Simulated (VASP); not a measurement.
# Tl (I4/mmm) in VASP: further runs

The runs below take Tl through single point, with r2SCAN.

Everything below comes from runs of VASP 6.6.1. Logs are shortened: lines on timing, memory, paths and dates and some standing lists are left out, and cuts for length are marked.

## 1. The cell of the first run

Symmetry: I4/mmm, No. 139, tetragonal system. The conventional cell has a = 3.740 Å, b = 3.740 Å, c = 4.189 Å, α = 90.00°, β = 90.00°, γ = 90.00°. Tl (site symmetry 4/mmm) has 14 Tl at 3.37 to 4.19 Å within 4.4 Å.

## 2. Single point, r2SCAN (biaxial strain in the a-b plane: -4.5 %, then relaxed in part)

POSCAR

```
Tl
1.0
    3.7399133397      0.0000000000      0.0000000000
    0.0000000000      3.7399133397      0.0000000000
    0.0000000000      0.0000000000      4.1894908385
Tl
2
Direct
    0.0000000000      0.0000000000      0.0000000000
    0.5000000000      0.5000000000      0.5000000000
```

INCAR.step1

```
SYSTEM = Tl
PREC = Accurate
ENCUT = 520
ISMEAR = 0
SIGMA = 0.1
LREAL = .FALSE.
LASPH = .TRUE.
NELM = 80
NBANDS = 20
GGA = PE
ALGO = Normal
EDIFF = 1E-4
LWAVE = .TRUE.
LCHARG = .FALSE.
```

INCAR.step2

```
SYSTEM = Tl
PREC = Accurate
ENCUT = 520
EDIFF = 1E-6
ISMEAR = 0
SIGMA = 0.1
LREAL = .FALSE.
LASPH = .TRUE.
NELM = 80
ALGO = Normal
ISIF = 2
LWAVE = .FALSE.
LCHARG = .FALSE.
METAGGA = R2SCAN
LMIXTAU = .TRUE.
NBANDS = 20
ISTART = 1
```

KPOINTS

```
Automatic mesh
0
G
  14 14 14
  0 0 0
```

Potentials or basis: VASP PAW PBE potentials, release 64 (Tl_d).

Run with:

```sh
$ cat potpaw_PBE.64/Tl_d/POTCAR > POTCAR
$ cp INCAR.step1 INCAR
$ mpirun -np 1 vasp_std > vasp.out
$ cp INCAR.step2 INCAR
$ mpirun -np 1 vasp_std > vasp.out
```

OUTCAR:

```text
SYSTEM = Tl
   PREC = Accurate
   ENCUT = 520
   EDIFF = 1E-6
   ISMEAR = 0
   LREAL = .FALSE.
   LASPH = .TRUE.
   NELM = 80
   ISIF = 2
   METAGGA = R2SCAN
   ISTART = 1

 ion  position               nearest neighbor table
   1  0.000  0.000  0.000-   2 3.37   2 3.37   2 3.37   2 3.37   2 3.37   2 3.37   2 3.37   2 3.37

   2  0.500  0.500  0.500-   1 3.37   1 3.37   1 3.37   1 3.37   1 3.37   1 3.37   1 3.37   1 3.37

  LATTYP: Found a simple tetragonal cell.
 ALAT       =     3.7399133397
 C/A-ratio  =     1.1202106728

  Lattice vectors:

 A1 = (   3.7399133397,   0.0000000000,   0.0000000000)
 A2 = (   0.0000000000,   3.7399133397,   0.0000000000)
 A3 = (   0.0000000000,   0.0000000000,   4.1894908385)

Analysis of symmetry for initial positions (statically):
=====================================================================
 Subroutine PRICEL returns following result:

  LATTYP: Found a body centered tetragonal cell.
 ALAT       =     3.7399133397
 C/A-ratio  =     1.1202106728

  Lattice vectors:

 A1 = (  -1.8699566698,  -1.8699566698,  -2.0947454193)
 A2 = (   1.8699566698,   1.8699566698,  -2.0947454192)
 A3 = (   1.8699566698,  -1.8699566699,   2.0947454193)

   2 primitive cells build up your supercell.

 Routine SETGRP: Setting up the symmetry group for a
 simple tetragonal supercell.

 Subroutine GETGRP returns: Found 16 space group operations
 (whereof 16 operations were pure point group operations)
 out of a pool of 16 trial point group operations.

The static configuration has the point symmetry D_4h.

Analysis of symmetry for dynamics (positions and initial velocities):
=====================================================================
 Subroutine PRICEL returns following result:

  LATTYP: Found a body centered tetragonal cell.
 ALAT       =     3.7399133397
 C/A-ratio  =     1.1202106728

  Lattice vectors:

 A1 = (  -1.8699566698,  -1.8699566698,  -2.0947454193)
 A2 = (   1.8699566698,   1.8699566698,  -2.0947454192)
 A3 = (   1.8699566698,  -1.8699566699,   2.0947454193)

   2 primitive cells build up your supercell.

 Routine SETGRP: Setting up the symmetry group for a
 simple tetragonal supercell.

 Subroutine GETGRP returns: Found 16 space group operations
 (whereof 16 operations were pure point group operations)
 out of a pool of 16 trial point group operations.

The dynamic configuration has the point symmetry D_4h.

 Subroutine INISYM returns: Found 16 space group operations
 (whereof 16 operations are pure point group operations),
 and found     2 'primitive' translations

----------------------------------------------------------------------------------------

                                     Primitive cell

  volume of cell :      29.2991

  direct lattice vectors                    reciprocal lattice vectors
    -1.869956670 -1.869956670 -2.094745419     0.000000000 -0.267385875 -0.238692490
     1.869956670  1.869956670 -2.094745419     0.267385875  0.000000000 -0.238692490
     1.869956670 -1.869956670  2.094745419     0.267385875 -0.267385875  0.000000000

  length of vectors
     3.373638135  3.373638135  3.373638135     0.358426158  0.358426158  0.378140731

  position of ions in fractional coordinates (direct lattice)
     0.000000000  0.000000000  0.000000000

  ion indices of the primitive-cell ions
   primitive index   ion index
                 1           1

----------------------------------------------------------------------------------------

 KPOINTS: Automatic mesh

Automatic generation of k-mesh.
 Grid dimensions read from file:
 generate k-points for:   14   14   14

 Generating k-lattice:

  Cartesian coordinates                     Fractional coordinates (reciprocal lattice)
     0.019098991  0.000000000  0.000000000     0.071428571  0.000000000  0.000000000
     0.000000000  0.019098991  0.000000000     0.000000000  0.071428571  0.000000000
     0.000000000  0.000000000  0.017049464     0.000000000  0.000000000  0.071428571

  Length of vectors
     0.019098991  0.019098991  0.017049464

  Shift w.r.t. Gamma in fractional coordinates (k-lattice)
     0.000000000  0.000000000  0.000000000

 Subroutine IBZKPT returns following result:
 ===========================================

 Found    288 irreducible k-points:

 Following reciprocal coordinates:
            Coordinates               Weight
  0.000000  0.000000  0.000000      1.000000
  0.071429  0.000000  0.000000      4.000000
  0.142857  0.000000  0.000000      4.000000
  0.214286  0.000000  0.000000      4.000000
  0.285714  0.000000  0.000000      4.000000
  0.357143  0.000000  0.000000      4.000000
[... 16 lines left out ...]
  0.285714  0.214286  0.000000      8.000000
  0.357143  0.214286  0.000000      8.000000
 [... further k-points ...]
   k-points           NKPTS =    288   k-points in BZ     NKDIM =    288   number of bands    NBANDS=     20
   number of dos      NEDOS =    301   number of ions     NIONS =      2
   total plane-waves  NPLWV =  25088
   dimension x,y,z NGX =    28 NGY =   28 NGZ =   32
   dimension x,y,z NGXF=    56 NGYF=   56 NGZF=   64
   ions per type =               2
   NGX,Y,Z   is equivalent  to a cutoff of  12.45, 12.45, 12.70 a.u.
   NGXF,Y,Z  is equivalent  to a cutoff of  24.89, 24.89, 25.40 a.u.
 SYSTEM =  Tl
   PREC   = accura    normal or accurate (medium, high low for compatibility)
   ISTART =      1    job   : 0-new  1-cont  2-samecut
   ICHARG =      0    charge: 1-file 2-atom 10-const
   ISPIN  =      1    spin polarized calculation?
   LNONCOLLINEAR =      F non collinear calculations
   LSORBIT =      F    spin-orbit coupling
   LASPH  =      T    aspherical Exc in radial PAW
   ENCUT  =  520.0 eV  38.22 Ry    6.18 a.u.   6.95  6.95  7.79*2*pi/ulx,y,z
   NELM   =     80;   NELMIN=  2; NELMDL=  0     # of ELM steps
   EDIFF  = 0.1E-05   stopping-criterion for ELM
   LREAL  =      F    real-space projection
   EDIFFG = 0.1E-04   stopping-criterion for IOM
   NSW    =      0    number of steps for IOM
   IBRION =     -1    ionic relax: 0-MD 1-quasi-New 2-CG
   NFREE  =      0    steps in history (QN), initial steepest desc. (CG)
   ISIF   =      2    stress and relaxation
   ISYM   =      2    0-nonsym 1-usesym 2-fastsym
   POTIM  = 0.5000    time-step for ionic-motion
   TEBEG  =    0.0;   TEEND  =   0.0 temperature during run
   PSTRESS=    0.0 pullay stress
   NELECT =      26.0000    total number of electrons
   NUPDOWN=      -1.0000    fix difference up-down
   EMIN   =  10.00;   EMAX   =-10.00  energy-range for DOS
   EFERMI =   0.00;   METHOD = LEGACY
   ISMEAR =     0;   SIGMA  =   0.10  broadening in eV -4-tet -1-fermi 0-gaus
   EFERMI_NEDOS =   21; number of points for ismear=-14 and -15
   IALGO  =     38    algorithm
   IMIX   =      4    mixing-type and parameters
     AMIX     =   0.40;   BMIX     =  1.00
     AMIX_MAG =   1.60;   BMIX_MAG =  1.00
  volume/ion in A,a.u.               =      29.30       197.72
  Fermi-wavevector in a.u.,A,eV,Ry     =   1.248642  2.359591 21.212927  1.559106
  Thomas-Fermi vector in A             =   2.382719
   LORBIT       =      0    0 simple, 1 ext, 2 COOP (PROOUT), +10 PAW based schemes
   METAGGA = R2SCAN    functional components
   LHFCALC =     F    Hartree Fock is set to
   AEXX    =    0.0000 exact exchange contribution
   IVDW    =     0    specifies the selected vdW correction
   LEPSILON=     F    determine dielectric tensor
   LRPA    =     F    only Hartree local field effects (RPA)
 non-spin polarized calculation
 Gauss-broadening in eV      SIGMA  =   0.10
  energy-cutoff  :      520.00
  volume of cell :       58.60
 maximum number of plane-waves:      1598
 NGX is ok and might be reduce to    28

 number of electron      26.0000010 magnetization

 Free energy of the ion-electron system (eV)
  ---------------------------------------------------
  ext. energy  EPLUGINS =         0.00000000
  ---------------------------------------------------
  free energy    TOTEN  =      -106.33340005 eV

  energy without entropy =     -106.32982802  energy(sigma->0) =     -106.33161403

 E-fermi :   6.3085     XC(G=0): -10.6898

 val. band max:        6.3081689649   @ k =   0.5000   0.0714   0.2143
 cond. band min:       6.3203101223   @ k =   0.4286   0.1429   0.2857
 fundamental gap:      0.0121411574
 Fermi energy:         6.3085343422

 k-point     1 :       0.0000    0.0000    0.0000
  band No.  band energies     occupation
      1      -6.1292      2.00000
      2      -6.1093      2.00000
      3      -5.9507      2.00000
      4      -5.9507      2.00000
      5      -5.8186      2.00000
      6      -5.5850      2.00000
[... 12 lines left out ...]
     19      17.1272      0.00000
     20      17.1272      0.00000

 k-point     2 :       0.0714    0.0000    0.0000
  band No.  band energies     occupation
      1      -6.1159      2.00000
      2      -6.0969      2.00000
      3      -5.9481      2.00000
      4      -5.9423      2.00000
      5      -5.8172      2.00000
      6      -5.5822      2.00000
[... 12 lines left out ...]
     19      16.5345      0.00000
     20      17.0658      0.00000

 k-point     3 :       0.1429    0.0000    0.0000
  band No.  band energies     occupation
      1      -6.0867      2.00000
      2      -6.0515      2.00000
      3      -5.9396      2.00000
      4      -5.9175      2.00000
      5      -5.8126      2.00000
      6      -5.5802      2.00000
[... 12 lines left out ...]
     19      15.6576      0.00000
     20      16.7848      0.00000

 k-point     4 :       0.2143    0.0000    0.0000
  band No.  band energies     occupation
      1      -6.0471      2.00000
      2      -5.9758      2.00000
      3      -5.9237      2.00000
      4      -5.8775      2.00000
      5      -5.8031      2.00000
      6      -5.5928      2.00000
[... 12 lines left out ...]
     19      16.1437      0.00000
     20      16.7645      0.00000

 k-point     5 :       0.2857    0.0000    0.0000
  band No.  band energies     occupation
      1      -5.9963      2.00000
      2      -5.8980      2.00000
      3      -5.8823      2.00000
      4      -5.8242      2.00000
      5      -5.7866      2.00000
      6      -5.6267      2.00000
[... 12 lines left out ...]
     19      15.2292      0.00000
     20      17.1233      0.00000

 k-point     6 :       0.3571    0.0000    0.0000
  band No.  band energies     occupation
      1      -5.9365      2.00000
      2      -5.8605      2.00000
      3      -5.7833      2.00000
      4      -5.7609      2.00000
      5      -5.7604      2.00000
      6      -5.6768      2.00000
[... 12 lines left out ...]
     19      14.2112      0.00000
     20      16.3285      0.00000

 k-point     7 :       0.4286    0.0000    0.0000
  band No.  band energies     occupation
      1      -5.8709      2.00000
      2      -5.8093      2.00000
      3      -5.7371      2.00000
      4      -5.7244      2.00000
      5      -5.6901      2.00000
      6      -5.6892      2.00000
[... 12 lines left out ...]
     19      14.5355      0.00000
     20      15.6332      0.00000
[... 277 lines left out ...]
 k-point    20 :       0.4286    0.1429    0.0000
  band No.  band energies     occupation
      1      -5.9543      2.00000
      2      -5.8747      2.00000
      3      -5.8423      2.00000
      4      -5.8310      2.00000
      5      -5.7141      2.00000
      6      -5.6513      2.00000
[... 12 lines left out ...]
     19      16.4685      0.00000
     20      17.4297      0.00000

 k-point    21 :       0.5000    0.1429    0.0000
  band No.  band energies     occupation
      1      -5.9010      2.00000
      2      -5.9010      2.00000
      3      -5.8498      2.00000
      4      -5.8498      2.00000
      5      -5.6819      2.00000
      6      -5.6819      2.00000
[... 12 lines left out ...]
     19      16.9759      0.00000
     20      16.9759      0.00000

 k-point    22 :       0.2143    0.2143    0.0000
  band No.  band energies     occupation
      1      -6.0412      2.00000
      2      -5.9623      2.00000
      3      -5.8901      2.00000
      4      -5.8604      2.00000
      5      -5.6799      2.00000
      6      -5.6593      2.00000
[... 12 lines left out ...]
     19      16.4910      0.00000
     20      16.8905      0.00000

 k-point    23 :       0.2857    0.2143    0.0000
  band No.  band energies     occupation
      1      -6.0580      2.00000
      2      -5.9389      2.00000
      3      -5.8855      2.00000
      4      -5.8116      2.00000
      5      -5.7590      2.00000
      6      -5.6003      2.00000
[... 12 lines left out ...]
     19      16.7730      0.00000
     20      17.1667      0.00000

 k-point    24 :       0.3571    0.2143    0.0000
  band No.  band energies     occupation
      1      -6.0563      2.00000
      2      -5.9229      2.00000
      3      -5.9035      2.00000
      4      -5.8513      2.00000
      5      -5.7332      2.00000
      6      -5.5620      2.00000
[... 12 lines left out ...]
     19      17.0261      0.00000
     20      17.5796      0.00000

 [... further k-points ...]

------------------------ aborting loop because EDIFF is reached ----------------------------------------

  FORCE on cell =-STRESS in cart. coord.  units (eV):
  Direction    XX          YY          ZZ          XY          YZ          ZX
  --------------------------------------------------------------------------------------
  -------------------------------------------------------------------------------------
  Total        0.4544947      0.4544947     -0.0105374      0.0000000      0.0000000     -0.0000000
  in kB       12.4266797     12.4266797     -0.2881114      0.0000000      0.0000000     -0.0000000
  external PRESSURE =       8.1884160 kB  Pullay stress =       0.0000000 kB

 VOLUME and BASIS-vectors are now :
 -----------------------------------------------------------------------------
  energy-cutoff  :      520.00
  volume of cell :       58.60
      direct lattice vectors                 reciprocal lattice vectors
     3.739913340  0.000000000  0.000000000     0.267385875  0.000000000  0.000000000
     0.000000000  3.739913340  0.000000000     0.000000000  0.267385875  0.000000000
     0.000000000  0.000000000  4.189490839     0.000000000  0.000000000  0.238692490

 POSITION                                       TOTAL-FORCE (eV/Angst)
 -----------------------------------------------------------------------------------
      0.00000      0.00000      0.00000        -0.000000     -0.000000     -0.000000
      1.86996      1.86996      2.09475         0.000000      0.000000      0.000000
 -----------------------------------------------------------------------------------
    total drift:                                0.000000      0.000000      0.000000

  FREE ENERGIE OF THE ION-ELECTRON SYSTEM (eV)
  ---------------------------------------------------
  free  energy   TOTEN  =      -106.3334000473 eV

  energy  without entropy=     -106.3298280166  energy(sigma->0) =     -106.33161403
```

Wall time 17 min (1 thread of Intel Xeon 8259CL, shared host); peak memory 0.37 GiB.

Results:

```yaml
Free_energy: -106.3334 eV
Pressure: 0.8 GPa
Band_gap_on_the_k_mesh: zero (bands 13 and 14 overlap by 7.44 eV)
```

Levels at points of the mesh, in eV from the Fermi level:
| k point | band 9 | band 10 | band 11 | band 12 | band 13 | band 14 | band 15 | band 16 | band 17 | band 18 |
| --- | --- | --- | --- | --- | --- | --- | --- | --- | --- | --- |
| (0.00, 0.00, 0.00) | -11.59 | -11.59 | -10.31 | -2.15 | 0.13 | 2.24 | 2.24 | 6.59 | 7.56 | 10.40 |
| (0.50, 0.00, 0.00) | -11.92 | -11.92 | -7.17 | -7.17 | 3.12 | 3.12 | 3.92 | 3.92 | 5.91 | 5.91 |
| (0.50, 0.50, 0.00) | -11.52 | -11.52 | -4.87 | -4.87 | -2.45 | -2.45 | 5.00 | 5.00 | 6.16 | 6.16 |
| (0.00, 0.00, 0.50) | -11.88 | -11.88 | -7.81 | -7.81 | 4.64 | 4.64 | 5.31 | 5.31 | 5.31 | 5.31 |
| (0.50, 0.00, 0.50) | -11.56 | -11.56 | -5.49 | -5.49 | -2.80 | -2.80 | 6.48 | 6.48 | 8.06 | 8.06 |
| (0.50, 0.50, 0.50) | -11.75 | -11.75 | -4.44 | -4.44 | 0.62 | 0.62 | 0.62 | 0.62 | 1.28 | 1.28 |

Caveat: the cell differs from its parent crystal (biaxial strain in the a-b plane: -4.5 %, then relaxed in part); the PAW data sets were made with another functional, which shifts forces and pressure a little; spin-orbit coupling is left out, which moves the levels of the heavy elements.

## 3. Single point, r2SCAN (biaxial strain in the a-b plane: +3.0 %, then relaxed in part)

POSCAR

```
Tl
1.0
    4.0336238114      0.0000000000      0.0000000000
    0.0000000000      4.0336238114      0.0000000000
    0.0000000000      0.0000000000      3.7559548686
Tl
2
Direct
    0.0000000000      0.0000000000      0.0000000000
    0.5000000000      0.5000000000      0.5000000000
```

INCAR.step1

```
SYSTEM = Tl
  ALGO = Normal
  EDIFF = 1E-4
  ENCUT = 520
  GGA = PE
  ISMEAR = 0
  LASPH = .True.
  LCHARG = .False.
  LREAL = .False.
  LWAVE = .True.
  NBANDS = 20
  NELM = 60
  PREC = Accurate
  SIGMA = 0.1
```

INCAR.step2

```
SYSTEM = Tl
  ALGO = Normal
  EDIFF = 1E-7
  ENCUT = 520
  ISIF = 2
  ISMEAR = 0
  ISTART = 1
  LASPH = .True.
  LCHARG = .True.
  LELF = .True.
  LMIXTAU = .True.
  LREAL = .False.
  LVHAR = .True.
  LWAVE = .False.
  METAGGA = R2SCAN
  NBANDS = 20
  NELM = 60
  PREC = Accurate
  SIGMA = 0.1
```

KPOINTS

```
k-points
0
Gamma
  14 14 14
  0 0 0
```

Potentials or basis: VASP PAW PBE potentials, release 64 (Tl_d).

Run with:

```sh
$ cat potpaw_PBE.64/Tl_d/POTCAR > POTCAR
$ cp INCAR.step1 INCAR
$ mpirun -np 1 vasp_std > vasp.out
$ cp INCAR.step2 INCAR
$ mpirun -np 1 vasp_std > vasp.out
```

Wall time 13 min (1 thread of Intel Xeon Platinum 8259CL at 2.50GHz (Skylake/Cascade Lake), shared host); peak memory 0.38 GiB.

It converged, with:

```yaml
Free_energy: -106.3452 eV
Pressure: -0.6 GPa
Band_gap_on_the_k_mesh: zero (bands 13 and 14 overlap by 6.39 eV)
```

Stress tensor (GPa, compression positive):
```
-0.88  0.00  0.00
 0.00 -0.88  0.00
 0.00  0.00 -0.05
```

Levels at points of the mesh, in eV from the Fermi level:
```
           k point  band 11  band 12  band 13  band 14  band 15  band 16
(0.00, 0.00, 0.00)   -10.03    -2.22     1.03     1.03     2.41     6.32
(0.50, 0.00, 0.00)    -7.39    -7.39     3.72     3.72     4.27     4.27
(0.50, 0.50, 0.00)    -5.62    -5.62    -2.67    -2.67     6.36     6.36
(0.00, 0.00, 0.50)    -6.96    -6.96     3.09     3.09     4.66     4.66
(0.50, 0.00, 0.50)    -5.19    -5.19    -2.46    -2.46     5.40     5.40
(0.50, 0.50, 0.50)    -4.56    -4.56     0.55     0.55     0.98     0.98
```

Caveat: the cell differs from its parent crystal (biaxial strain in the a-b plane: +3.0 %, then relaxed in part); the PAW data sets were made with another functional, which shifts forces and pressure a little; spin-orbit coupling is left out, which moves the levels of the heavy elements.

The gap in the log of VASP goes by the Fermi energy; the results here count the filled bands.